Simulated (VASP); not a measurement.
A run of VASP 6.6.1:

INCAR

```
PREC     = Accurate       # precision mode
ENCUT    = 400            # plane-wave cutoff, eV
EDIFF    = 1E-6           # SCF threshold, eV
ISMEAR   = 0              # smearing method
SIGMA    = 0.08           # smearing width, eV
LREAL    = False          # projectors in reciprocal space
LASPH    = True           # aspherical terms in the spheres
NELM     = 120            # most SCF steps
ALGO     = Normal         # electronic algorithm
ISIF     = 2              # what is computed and relaxed
LWAVE    = False          # write WAVECAR
LCHARG   = False          # write CHGCAR
LDIPOL   = True         
IDIPOL   = 3            
DIPOL    = 0.5 0.5 0.286
NBANDS   = 19             # bands
GGA_COMPAT= False        
NELMDL   = -8
```

File KPOINTS:

```
Automatic mesh
0
Gamma
  12 12 1
```

File POSCAR:

```
TiS2
1.0
    3.3198475148      0.0000000000      0.0000000000
   -1.6599237574      2.8750722845      0.0000000000
    0.0000000000      0.0000000000     29.5200000028
S Ti
2 1
Direct
    0.3333333333      0.6666666667      0.2376244118
    0.6666666667      0.3333333333      0.3335137995
    0.0000000000      0.0000000000      0.2855691057
```

Potentials or basis: VASP PAW LDA potentials, release 64 (S, Ti_sv).

Run with:

```console
$ cat potpaw_LDA.64/S/POTCAR potpaw_LDA.64/Ti_sv/POTCAR > POTCAR
$ mpirun -np 1 vasp_std > vasp.out
```

Hardware: 1 thread of Intel Xeon 8259CL, on a shared host.

Task: Estimate the wall time of this run.

Result: Run time: 95 s on 1 thread of Intel Xeon 8259CL (shared host), peak memory 0.28 GiB. Counts: scf iterations 28, k points 19.
